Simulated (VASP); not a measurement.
Write the native input for VASP 6.6.1 that does the following.

| Quantity | Value |
| --- | --- |
| Task | single point |
| Functional | PBEsol |
| Potentials or basis | VASP PAW PBE potentials, release 64 (Ti_sv, C) |
| Cutoff | 520 eV |
| k mesh | 10 × 10 × 2 |
| Occupations | fermi-dirac, width 0.05 eV |
| Spin | no spin polarisation |
| Dipole correction | no |
| Further INCAR settings | ALGO = Normal; EDIFF = 1e-06; NBANDS = 55 |

The structure of Ti3C2 lies in POSCAR:

```
Ti3C2
1.0
    3.0666049652      0.0000000000      0.0000000000
   -1.5333024826      2.6557578032      0.0000000000
    0.0000000000      0.0000000000     15.1171500700
Ti C
6 4
Direct
   -0.0150950000     -0.0061900000      0.5026340000
   -0.0013360000     -0.0021410000      0.0006240000
    0.3467220000      0.6820670000      0.6569780000
    0.6452900000      0.3161550000      0.1580010000
    0.6520090000      0.3425670000      0.3429620000
    0.3354470000      0.6742520000      0.8444200000
    0.3506880000      0.6726170000      0.0870500000
    0.6715230000      0.3272850000      0.5882460000
    0.3362160000      0.6639240000      0.4141440000
    0.6679560000      0.3148840000      0.9124710000
```

This cell differs from its parent crystal: atoms moved at random.

One way to write it, as run:

INCAR

```
ALGO = Normal
EDIFF = 1E-6
ENCUT = 520
GGA = PS
ISIF = 2
ISMEAR = -1
LASPH = T
LCHARG = F
LREAL = F
LUSENCCL = F
LWAVE = F
NBANDS = 55
NELM = 100
PREC = Accurate
SIGMA = 0.05
```

KPOINTS

```
k-points
0
Gamma
  10 10 2
```

Potentials or basis: VASP PAW PBE potentials, release 64 (Ti_sv, C).

Run with:

```console
$ cat potpaw_PBE.64/Ti_sv/POTCAR potpaw_PBE.64/C/POTCAR > POTCAR
$ mpirun -np 1 vasp_std > vasp.out
```

It gave:

```yaml
Pressure: -4.6 GPa
Largest_force: 1.232 eV/Å
Band_gap_on_the_k_mesh: zero (bands 44 and 45 overlap by 0.56 eV)
```

Caveat: the cell differs from its parent crystal (atoms moved at random); the cell stands under tension; the PAW data sets were made with another functional, which shifts forces and pressure a little.

Wall time 6.5 min on 1 × NVIDIA H100 80GB with 1 thread of Intel(R) Xeon(R) Platinum 8481C CPU @ 2.70GHz (Sapphire Rapids), with other jobs on the host, peak memory 1.6 GiB.
